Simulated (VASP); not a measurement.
# Ba2ZrS4 (I4/mmm) in VASP: single point with LDA

Aim: the single point of Ba2ZrS4 with LDA.

All numbers are computed with VASP 6.6.1; they aren't measurements. Logs are shortened: lines on timing, memory, paths and dates and some standing lists are left out, and cuts for length are marked.

**1. The cell of the first run**

The structure is tetragonal, space group I4/mmm (No. 139). Conventional cell: a = 4.683 Å, b = 4.683 Å, c = 14.770 Å, α = 90.00°, β = 90.00°, γ = 90.00°. Ba (site symmetry 4mm) has 9 S at 2.83 to 3.34 Å within 3.7 Å. Zr (site symmetry 4/mmm) has 6 S at 2.34 to 2.48 Å within 3.1 Å. S (site symmetry mmm) has 2 Zr at 2.34 Å and 4 Ba at 3.12 Å and 8 S at 3.31 to 3.41 Å within 3.5 Å. Within 3.5 Å of S (site symmetry 4mm) lie 1 Zr at 2.48 Å and 5 Ba at 2.83 to 3.34 Å and 4 S at 3.41 Å.

**2. Single point, LDA (23.14 Å³/atom)**

The input, INCAR:

```
SYSTEM = Ba2ZrS4
  ALGO = Normal
  EDIFF = 1E-6
  ENCUT = 520
  GGA = CA
  ISIF = 2
  ISMEAR = 0
  LASPH = .True.
  LCHARG = .False.
  LREAL = .False.
  LWAVE = .False.
  NBANDS = 37
  NELM = 100
  PREC = Accurate
  SIGMA = 0.02
```

The input, KPOINTS:

```
k-points
0
Gamma
  10 10 10
  0 0 0
```

The input, POSCAR:

```
Ba2ZrS4
1.0
   -2.3416899183      2.3416899183      7.3847919230
    2.3416899183     -2.3416899183      7.3847919230
    2.3416899183      2.3416899183     -7.3847919230
Ba Zr S
2 1 4
Direct
    0.6400502421      0.6400502421      0.0000000000
    0.3599497579      0.3599497579      0.0000000000
    0.0000000000      0.0000000000      0.0000000000
    0.5000000000      0.0000000000      0.5000000000
    0.0000000000      0.5000000000      0.5000000000
    0.8318115414      0.8318115414      0.0000000000
    0.1681884586      0.1681884586      0.0000000000
```

Potentials or basis: VASP PAW LDA potentials, release 64 (Ba_sv, Zr_sv, S).

On the command line:

```bash
cat potpaw_LDA.64/Ba_sv/POTCAR potpaw_LDA.64/Zr_sv/POTCAR potpaw_LDA.64/S/POTCAR > POTCAR
mpirun -np 1 vasp_std > vasp.out
```

OUTCAR:

```text
SYSTEM = Ba2ZrS4
   EDIFF = 1E-6
   ENCUT = 520
   GGA = CA
   ISIF = 2
   ISMEAR = 0
   LASPH = .True.
   LREAL = .False.
   NELM = 100
   PREC = Accurate

 ion  position               nearest neighbor table
   1  0.640  0.640  0.000-   6 2.83   5 3.12   4 3.12   4 3.12   5 3.12   7 3.34   7 3.34   7 3.34
                             7 3.34   3 3.90   3 3.90   3 3.90   3 3.90   2 4.14   2 4.64   2 4.64
   2  0.360  0.360  0.000-   7 2.83   4 3.12   5 3.12   4 3.12   5 3.12   6 3.34   6 3.34   6 3.34
                             6 3.34   3 3.90   3 3.90   3 3.90   3 3.90   1 4.14   1 4.64   1 4.64
   3  0.000  0.000  0.000-   4 2.34   5 2.34   5 2.34   4 2.34   6 2.48   7 2.48   1 3.90   2 3.90
                             1 3.90   2 3.90   1 3.90   2 3.90   1 3.90   2 3.90
   4  0.500  0.000  0.500-   3 2.34   3 2.34   1 3.12   1 3.12   2 3.12   2 3.12
   5  0.000  0.500  0.500-   3 2.34   3 2.34   1 3.12   1 3.12   2 3.12   2 3.12
   6  0.832  0.832  0.000-   3 2.48   1 2.83   2 3.34   2 3.34   2 3.34   2 3.34
   7  0.168  0.168  0.000-   3 2.48   2 2.83   1 3.34   1 3.34   1 3.34   1 3.34

  LATTYP: Found a body centered tetragonal cell.
 ALAT       =     4.6833798366
 C/A-ratio  =     3.1536164824

  Lattice vectors:

 A1 = (  -2.3416899183,   2.3416899183,   7.3847919230)
 A2 = (   2.3416899183,  -2.3416899183,   7.3847919230)
 A3 = (   2.3416899183,   2.3416899183,  -7.3847919230)

Analysis of symmetry for initial positions (statically):
=====================================================================
 Subroutine PRICEL returns:
 Original cell was already a primitive cell.

 Routine SETGRP: Setting up the symmetry group for a
 body centered tetragonal supercell.

 Subroutine GETGRP returns: Found 16 space group operations
 (whereof 16 operations were pure point group operations)
 out of a pool of 16 trial point group operations.

The static configuration has the point symmetry D_4h.

Analysis of symmetry for dynamics (positions and initial velocities):
=====================================================================
 Subroutine PRICEL returns:
 Original cell was already a primitive cell.

 Routine SETGRP: Setting up the symmetry group for a
 body centered tetragonal supercell.

 Subroutine GETGRP returns: Found 16 space group operations
 (whereof 16 operations were pure point group operations)
 out of a pool of 16 trial point group operations.

The dynamic configuration has the point symmetry D_4h.

 Subroutine INISYM returns: Found 16 space group operations
 (whereof 16 operations are pure point group operations),
 and found     1 'primitive' translations

----------------------------------------------------------------------------------------

                                     Primitive cell

  volume of cell :     161.9784

  direct lattice vectors                    reciprocal lattice vectors
    -2.341689918  2.341689918  7.384791923     0.000000000  0.213521012  0.067706715
     2.341689918 -2.341689918  7.384791923     0.213521012  0.000000000  0.067706715
     2.341689918  2.341689918 -7.384791923     0.213521012  0.213521012  0.000000000

  length of vectors
     8.093341405  8.093341405  8.093341405     0.223998709  0.223998709  0.301964310

  position of ions in fractional coordinates (direct lattice)
     0.640050242  0.640050242  0.000000000
     0.359949758  0.359949758  0.000000000
     0.000000000  0.000000000  0.000000000
     0.500000000  0.000000000  0.500000000
     0.000000000  0.500000000  0.500000000
     0.831811541  0.831811541  0.000000000
     0.168188459  0.168188459  0.000000000

  ion indices of the primitive-cell ions
   primitive index   ion index
                 1           1
                 2           2
                 3           3
                 4           4
                 5           5
                 6           6
                 7           7

----------------------------------------------------------------------------------------

 KPOINTS: k-points

Automatic generation of k-mesh.
 Grid dimensions read from file:
 generate k-points for:   10   10   10

 Generating k-lattice:

  Cartesian coordinates                     Fractional coordinates (reciprocal lattice)
     0.000000000  0.021352101  0.006770671     0.100000000 -0.000000000  0.000000000
     0.021352101  0.000000000  0.006770671    -0.000000000  0.100000000  0.000000000
     0.021352101  0.021352101  0.000000000     0.000000000  0.000000000  0.100000000

  Length of vectors
     0.022399871  0.022399871  0.030196431

  Shift w.r.t. Gamma in fractional coordinates (k-lattice)
     0.000000000  0.000000000  0.000000000

 Subroutine IBZKPT returns following result:
 ===========================================

 Found    102 irreducible k-points:

 Following reciprocal coordinates:
            Coordinates               Weight
  0.000000  0.000000  0.000000      1.000000
  0.100000 -0.000000  0.000000      8.000000
  0.200000 -0.000000  0.000000      8.000000
  0.300000  0.000000  0.000000      8.000000
  0.400000  0.000000  0.000000      8.000000
  0.500000  0.000000  0.000000      4.000000
[... 16 lines left out ...]
  0.300000  0.300000  0.000000      8.000000
  0.400000  0.300000  0.000000     16.000000
 [... further k-points ...]
   k-points           NKPTS =    102   k-points in BZ     NKDIM =    102   number of bands    NBANDS=     37
   number of dos      NEDOS =    301   number of ions     NIONS =      7
   total plane-waves  NPLWV = 216000
   dimension x,y,z NGX =    60 NGY =   60 NGZ =   60
   dimension x,y,z NGXF=   120 NGYF=  120 NGZF=  120
   ions per type =               2   1   4
   NGX,Y,Z   is equivalent  to a cutoff of  12.32, 12.32, 12.32 a.u.
   NGXF,Y,Z  is equivalent  to a cutoff of  24.65, 24.65, 24.65 a.u.
 SYSTEM =  Ba2ZrS4
   PREC   = accura    normal or accurate (medium, high low for compatibility)
   ISTART =      0    job   : 0-new  1-cont  2-samecut
   ICHARG =      2    charge: 1-file 2-atom 10-const
   ISPIN  =      1    spin polarized calculation?
   LNONCOLLINEAR =      F non collinear calculations
   LSORBIT =      F    spin-orbit coupling
   LASPH  =      T    aspherical Exc in radial PAW
   ENCUT  =  520.0 eV  38.22 Ry    6.18 a.u.  15.05 15.05 15.05*2*pi/ulx,y,z
   NELM   =    100;   NELMIN=  2; NELMDL= -5     # of ELM steps
   EDIFF  = 0.1E-05   stopping-criterion for ELM
   LREAL  =      F    real-space projection
   EDIFFG = 0.1E-04   stopping-criterion for IOM
   NSW    =      0    number of steps for IOM
   IBRION =     -1    ionic relax: 0-MD 1-quasi-New 2-CG
   NFREE  =      0    steps in history (QN), initial steepest desc. (CG)
   ISIF   =      2    stress and relaxation
   ISYM   =      2    0-nonsym 1-usesym 2-fastsym
   POTIM  = 0.5000    time-step for ionic-motion
   TEBEG  =    0.0;   TEEND  =   0.0 temperature during run
   PSTRESS=    0.0 pullay stress
   NELECT =      56.0000    total number of electrons
   NUPDOWN=      -1.0000    fix difference up-down
   EMIN   =  10.00;   EMAX   =-10.00  energy-range for DOS
   EFERMI =   0.00;   METHOD = LEGACY
   ISMEAR =     0;   SIGMA  =   0.02  broadening in eV -4-tet -1-fermi 0-gaus
   EFERMI_NEDOS =   21; number of points for ismear=-14 and -15
   IALGO  =     38    algorithm
   IMIX   =      4    mixing-type and parameters
     AMIX     =   0.40;   BMIX     =  1.00
     AMIX_MAG =   1.60;   BMIX_MAG =  1.00
  volume/ion in A,a.u.               =      23.14       156.15
  Fermi-wavevector in a.u.,A,eV,Ry     =   1.148996  2.171288 17.962298  1.320192
  Thomas-Fermi vector in A             =   2.285668
   LORBIT       =      0    0 simple, 1 ext, 2 COOP (PROOUT), +10 PAW based schemes
   GGA     = CA    functional components
   LHFCALC =     F    Hartree Fock is set to
   AEXX    =    0.0000 exact exchange contribution
   IVDW    =     0    specifies the selected vdW correction
   LEPSILON=     F    determine dielectric tensor
   LRPA    =     F    only Hartree local field effects (RPA)
 non-spin polarized calculation
 Gauss-broadening in eV      SIGMA  =   0.02
  energy-cutoff  :      520.00
  volume of cell :      161.98
 maximum number of plane-waves:      4398
   NGX = 29   NGY = 29   NGZ = 29

 number of electron      55.9999999 magnetization

 Free energy of the ion-electron system (eV)
  ---------------------------------------------------
  ext. energy  EPLUGINS =         0.00000000
  ---------------------------------------------------
  free energy    TOTEN  =       -45.47715384 eV

  energy without entropy =      -45.47711889  energy(sigma->0) =      -45.47713637

 E-fermi :   4.2780     XC(G=0): -10.2011

 val. band max:        4.2737339912   @ k =   0.0000   0.0000   0.0000
 cond. band min:       4.2977879510   @ k =   0.0000   0.0000   0.0000
 fundamental gap:      0.0240539599
 Fermi energy:         4.2779602154

 k-point     1 :       0.0000    0.0000    0.0000
  band No.  band energies     occupation
      1     -43.6143      2.00000
      2     -22.1191      2.00000
      3     -22.1191      2.00000
      4     -21.9219      2.00000
      5     -21.9051      2.00000
      6     -21.7856      2.00000
[... 29 lines left out ...]
     36       8.7263      0.00000
     37       9.1969      0.00000

 k-point     2 :       0.1000   -0.0000    0.0000
  band No.  band energies     occupation
      1     -43.6142      2.00000
      2     -22.1289      2.00000
      3     -22.1189      2.00000
      4     -21.9192      2.00000
      5     -21.8983      2.00000
      6     -21.7889      2.00000
[... 29 lines left out ...]
     36       8.9632      0.00000
     37       9.2987      0.00000
[... 838 lines left out ...]
     36       9.7740      0.00000
     37      10.1287      0.00000

 k-point    24 :       0.4000    0.3000    0.0000
  band No.  band energies     occupation
      1     -43.6126      2.00000
      2     -22.1853      2.00000
      3     -22.1610      2.00000
      4     -21.8685      2.00000
      5     -21.8585      2.00000
      6     -21.8360      2.00000
[... 29 lines left out ...]
     36      10.0183      0.00000
     37      10.0564      0.00000

 [... further k-points ...]

------------------------ aborting loop because EDIFF is reached ----------------------------------------

  FORCE on cell =-STRESS in cart. coord.  units (eV):
  Direction    XX          YY          ZZ          XY          YZ          ZX
  --------------------------------------------------------------------------------------
  -------------------------------------------------------------------------------------
  Total       12.0597337     12.0597337     12.7343452      0.0000000      0.0000000      0.0000000
  in kB      119.2864942    119.2864942    125.9592811      0.0000000      0.0000000      0.0000000
  external PRESSURE =     121.5107565 kB  Pullay stress =       0.0000000 kB

 VOLUME and BASIS-vectors are now :
 -----------------------------------------------------------------------------
  energy-cutoff  :      520.00
  volume of cell :      161.98
      direct lattice vectors                 reciprocal lattice vectors
    -2.341689918  2.341689918  7.384791923     0.000000000  0.213521012  0.067706715
     2.341689918 -2.341689918  7.384791923     0.213521012  0.000000000  0.067706715
     2.341689918  2.341689918 -7.384791923     0.213521012  0.213521012  0.000000000

 POSITION                                       TOTAL-FORCE (eV/Angst)
 -----------------------------------------------------------------------------------
      0.00000      0.00000      9.45328         0.000000      0.000000     -0.004102
      0.00000      0.00000      5.31631         0.000000      0.000000      0.004102
      0.00000      0.00000      0.00000         0.000000      0.000000      0.000000
      0.00000      2.34169      0.00000         0.000000      0.000000      0.000000
      2.34169      0.00000      0.00000         0.000000      0.000000      0.000000
      0.00000      0.00000     12.28551        -0.000000     -0.000000      0.098760
      0.00000      0.00000      2.48407        -0.000000     -0.000000     -0.098760
 -----------------------------------------------------------------------------------
    total drift:                               -0.000000      0.000000      0.000000

  FREE ENERGIE OF THE ION-ELECTRON SYSTEM (eV)
  ---------------------------------------------------
  free  energy   TOTEN  =       -45.4771538374 eV

  energy  without entropy=      -45.4771188943  energy(sigma->0) =      -45.47713637
```

Run time: 12 min. Hardware: 1 thread of Intel Xeon Platinum 8488C (Sapphire Rapids), shared host; peak memory 0.76 GiB.

What came out:

```
Free energy            : -45.4772 eV
Pressure               : 12.2 GPa
Largest force          : 0.099 eV/Å
Band gap on the k mesh : 0.02 eV
```

Forces on the atoms (eV/Å):
```
Ba   0.000  0.000 -0.004
Ba   0.000  0.000  0.004
Zr   0.000  0.000  0.000
S    0.000  0.000  0.000
S    0.000  0.000  0.000
S    0.000  0.000  0.099
S    0.000  0.000 -0.099
```

Caveat: the cell stands under pressure; semilocal functionals underestimate gaps, and a narrow one can read as zero; spin-orbit coupling is left out, which moves the levels of the heavy elements.
